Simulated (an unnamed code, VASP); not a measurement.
# Two plane-wave programs on Ru

```
CELL_PARAMETERS angstrom
2.78093 0.00000 0.00000
-1.39047 2.40836 0.00000
0.00000 0.00000 4.37748
ATOMIC_POSITIONS crystal
Ru 0.33333 0.66667 0.25000
Ru 0.66667 0.33333 0.75000
```

Alike in both runs: task single point; functional LDA; k mesh 22 × 22 × 12; occupations fermi-dirac, width 0.05 eV; collinear spin.

|  | VASP | unnamed code |
| --- | --- | --- |
| version | VASP 6.6.1 | unnamed code |
| potentials or method | VASP PAW LDA potentials, release 64 (Ru_pv) | plane waves (420 eV) with PAW, scalar-relativistic |
| plane-wave cutoff (eV) | 520 | 420 |
| valence electrons in the cell | 28 | 32 |

|  | VASP | unnamed code | unnamed code less VASP |
| --- | --- | --- | --- |
| net moment per atom (μB) | 0.00 | 0.00 | 0.000 |

The unnamed code warns that its potentials were made for another functional, while VASP's fit it. LDA's correlation is that of Perdew and Zunger in VASP and of Perdew and Wang (1992) in the unnamed code. VASP's potentials hold 28 valence electrons a cell and the unnamed code's 32, so a difference there can come from the potentials and not from the codes. The unnamed code's warnings: seeded moment not kept.
